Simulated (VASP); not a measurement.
Here is a VASP 6.6.1 calculation.

INCAR

```
ALGO     = Normal         # electronic algorithm
EDIFF    = 1E-8           # SCF threshold, eV
ENCUT    = 600            # plane-wave cutoff, eV
IBRION   = 6              # ionic algorithm
ISIF     = 3              # what is computed and relaxed
ISMEAR   = -1             # smearing method
LASPH    = True           # aspherical terms in the spheres
LCHARG   = False          # write CHGCAR
LREAL    = False          # projectors in reciprocal space
LWAVE    = False          # write WAVECAR
NBANDS   = 12             # bands
NELM     = 60             # most SCF steps
NFREE    = 2            
NSW      = 1              # ionic steps
POTIM    = 0.015          # step
PREC     = Accurate       # precision mode
SIGMA    = 0.05           # smearing width, eV
```

Contents of KPOINTS:

```
k-points
0
Gamma
  8 8 8
```

POSCAR

```
Nb
1.0
    0.0000000000      2.1150000000      2.1150000000
    2.1150000000      0.0000000000      2.1150000000
    2.1150000000      2.1150000000      0.0000000000
Nb
1
Direct
    0.0000000000      0.0000000000      0.0000000000
```

Potentials or basis: VASP PAW LDA potentials, release 64 (Nb_sv).

Run with:

```console
$ cat potpaw_LDA.64/Nb_sv/POTCAR > POTCAR
$ mpirun -np 1 vasp_std > vasp.out
```

Q: Predict the elastic constants C11, C12, C44.

A: -37, 229, -66 GPa.

Q: Estimate the Voigt bulk modulus.

A: 141 GPa.

Clamped-ion elastic tensor (GPa):
```
-37 229 229   0   0   0
229 -37 229   0   0   0
229 229 -37   0   0   0
  0   0   0 -66   0   0
  0   0   0   0 -66   0
  0   0   0   0   0 -66
```

On the elastic constants: the cell is under a tension of 11.0 GPa (a pressure of −11.0 GPa), the mean of the first three numbers on the first "in kB" line of OUTCAR. VASP's IBRION = 6 tables leave the pressure out of the nine constants of the upper-left block (C11, C12, …, C33). This is a convention, and it matters only for a stressed cell: the moduli and the test of stability need the slopes of stress against strain, which include it. So 11.0 GPa was taken from those nine, and the others, such as C44, are unchanged. That makes C11 −37 GPa in place of −26, and the Voigt bulk modulus 141 GPa in place of 152.

Caveat: the cell is under stress, which shifts elastic constants; the elastic tensor has a negative eigenvalue, so either the cell is unstable as it stands or the mesh is too thin.

Timing: the LDA elastic-constant run behind this took 73 s (wall time) on one MPI rank of Intel Xeon 6975P-C (Granite Rapids). The host was shared, so the time is rough.
